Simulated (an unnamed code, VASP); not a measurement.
# One calculation of GeCl2, two programs

```
Ge Cl
1.0
     5.61917   -0.01574   -0.01702
     2.56827    5.95407   -0.06089
     2.62465    0.42103    6.53282
Ge Cl
2 4
Cartesian
  8.0213 4.1989 3.4881
  5.2057 5.3425 6.2503
  8.4174 5.5075 5.7075
  5.3514 0.1987 2.3351
  5.6047 4.0819 3.9642
  2.4323 2.9362 0.8555
```

Change from the starting cell: the structure that the rattled cell fell into.

Alike in both runs: functional PBE; k mesh 4 × 4 × 4; occupations gaussian, width 0.1 eV; no spin polarisation.

The unnamed code relaxed the structure, and its values are those at the end. VASP's run is a single point on that final structure, the one shown.

|  | VASP | unnamed code |
| --- | --- | --- |
| version | VASP 6.6.1 | unnamed code |
| potentials or method | VASP PAW PBE potentials, release 64 (Ge_d, Cl), cutoff 520 eV | scalar-relativistic, plane waves, PAW |
| valence electrons in the cell | 56 | 56 |

```csv
,VASP,unnamed code,unnamed code less VASP
gap on the k mesh at the Fermi level (eV),3.35,3.35,+0.003
least direct gap on the mesh (eV),3.37,3.37,+0.003
pressure (GPa),0.0,0.0,+0.05
rms of the force components (eV/Å),0.012,0.012,+0.0009
```

With one functional, cell and mesh, what is left measures potentials, basis and numerics.

Cost of the runs:

- unnamed code: 48 s of wall time on 1 thread of an AMD EPYC 9R45 (Zen 5), started by `dft run input.yaml --threads 1 --pin off --max-ram 2048MiB --backend cpu --events-out ev --progress --plain --runs-dir out`.

Each run was timed once on a host shared with other jobs, which can slow it. The unnamed code's time covers its whole relaxation, of 6 steps. The unnamed code was a development build. These times show the scale of the cost.
